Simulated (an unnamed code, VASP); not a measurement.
## Two plane-wave programs on TiO2

INCAR

```
SYSTEM = TiO2
PREC = Accurate
ENCUT = 520
EDIFF = 1E-7
ISMEAR = 0
SIGMA = 0.05
LREAL = .False.
LASPH = .True.
NELM = 150
ALGO = Normal
ISIF = 2
LWAVE = .False.
LCHARG = .False.
LMAXMIX = 4
LDAU = .True.
LDAUTYPE = 2
LDAUL = 2 -1
LDAUU = 4 0
LDAUJ = 0 0
LDAUPRINT = 1
GGA = PE
NBANDS = 33
```

KPOINTS

```
regular mesh
0
Gamma
  6 6 6
  0 0 0
```

File POSCAR:

```
TiO2
1.0
    2.7694294151     -2.7695063740     -0.0206655901
    2.7694294151      2.7695063740     -0.0206655901
   -2.7318590789      0.0000000000      5.0374958942
Ti O
2 4
Direct
    0.1250069486      0.8749930514      0.2500000000
    0.8749930514      0.1250069486      0.7500000000
    0.3455605588      0.0955838341      0.6911308395
    0.6544394412      0.9044161659      0.3088691605
    0.9044161659      0.6544394412      0.8088691605
    0.0955838341      0.3455605588      0.1911308395
```

Input for the unnamed code:

```yaml
crystal:
  lattice:
    - [2.7694294151, -2.769506374, -0.0206655901]
    - [2.7694294151, 2.769506374, -0.0206655901]
    - [-2.7318590789, 0.0, 5.0374958942]
  atoms:
    - { symbol: Ti, position: [0.1250069486, 0.8749930514, 0.25] }
    - { symbol: Ti, position: [0.8749930514, 0.1250069486, 0.75] }
    - { symbol: O, position: [0.3455605588, 0.0955838341, 0.6911308395] }
    - { symbol: O, position: [0.6544394412, 0.9044161659, 0.3088691605] }
    - { symbol: O, position: [0.9044161659, 0.6544394412, 0.8088691605] }
    - { symbol: O, position: [0.0955838341, 0.3455605588, 0.1911308395] }
basis:
  ecutwfc: 520.0
kpoints:
  mp_grid: { grid: [6, 6, 6] }
hamiltonian:
  xc: pbe
  pseudopotentials: { kind: paw, paw: { folder: soft_1 } }
  hubbard: { sites: [{ species: Ti, l: d, u_eff: 4.0 }] }
scf:
  occupations: { method: gaussian, width: 0.05 }
output:
  forces: true
  stress: true
  eigenvalues: true
```

Alike in both runs: task single point; functional PBE; k mesh 6 × 6 × 6; occupations gaussian, width 0.05 eV; no spin polarisation; Hubbard terms Ti d U = 4.0 eV.

|  | VASP | unnamed code |
| --- | --- | --- |
| version | VASP 6.6.1 | unnamed code |
| potentials or method | VASP PAW PBE potentials, release 64 (Ti_sv, O) | scalar-relativistic, plane waves, PAW |
| plane-wave cutoff (eV) | 520 | 520 |
| valence electrons in the cell | 48 | 48 |

|  | VASP | unnamed code | unnamed code less VASP |
| --- | --- | --- | --- |
| gap on the k mesh at the Fermi level (eV) | 1.93 | 1.85 | -0.086 |
| least direct gap on the mesh (eV) | 2.56 | 2.47 | -0.086 |
| pressure (GPa) | -13.3 | -16.2 | -2.94 |
| traceless stress, the component that is largest in VASP (GPa) | -7.89 | -6.17 | +1.725 |
| rms of the force components (eV/Å) | 0.707 | 0.736 | +0.0293 |

The programs project onto different local orbitals, so the same U acts differently, and such runs can settle in different states. Atom by atom the forces differ by 0.029 eV/Å (rms over components).

Run times:

- unnamed code: 8.5 s of wall time on 4 threads of an Arm Neoverse N1, started by `dft run input.yaml --threads 4 --pin off --max-ram 8192MiB --backend cpu --events-out ev --progress --plain --runs-dir out`.

Each time is that of a single run on a shared host, so it is rough. A time includes anything else that the run computed. The unnamed code was a development build.
